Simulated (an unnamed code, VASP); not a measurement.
**Zr3Se4: VASP beside the unnamed code**

```
Zr Se
1.0
     6.65743    0.00000    0.00000
    -3.32872    5.76551    0.00000
     0.00000    0.00000    4.39081
Zr Se
3 4
Cartesian
  1.9981 0.0000 0.0000
  -0.9990 1.7304 0.0000
  2.3297 4.0351 0.0000
  4.6569 0.0000 0.0000
  -2.3285 4.0330 0.0000
  1.0002 1.7325 0.0000
  0.0000 0.0000 0.0000
```

Alike in both runs: task single point; functional PBE; k mesh 3 × 3 × 4; occupations gaussian, width 0.1 eV; no spin polarisation.

|  | VASP | unnamed code |
| --- | --- | --- |
| version | VASP 6.6.1 | unnamed code |
| potentials or method | VASP PAW PBE potentials, release 64 (Zr_sv, Se), cutoff 520 eV | scalar-relativistic, plane waves, PAW |
| valence electrons in the cell | 60 | 100 |

```csv
,VASP,unnamed code,unnamed code less VASP
gap on the k mesh at the Fermi level (eV),none,none,-
rms of the force components (eV/Å),16.443,16.183,-0.2595
```

Atom by atom the forces differ by 0.266 eV/Å (rms over components). A gap of «none» marks a metal or a gap that the smearing closes. VASP's potentials hold 60 valence electrons a cell and the unnamed code's 100, so a difference there can come from the potentials and not from the codes.

The k mesh is coarse, so the values compare programs but aren't converged.

Cost of the runs:

|  | VASP | unnamed code |
| --- | --- | --- |
| wall time | not given | 4 s |
| run on | 1 core | 1 thread |
| processor | Intel Xeon Platinum 8375C (Ice Lake) | AMD EPYC 9R45 (Zen 5) |
| launch command | `mpirun -np 1 vasp_std > vasp.out` | `dft run input.yaml --threads 1 --pin off --max-ram 2560MiB --backend cpu --events-out ev --progress --plain --runs-dir out` |

Each time is that of a single run on a shared host, so it is rough. A run may also have computed things that aren't shown. The unnamed code was a development build. These times show the scale of the cost.
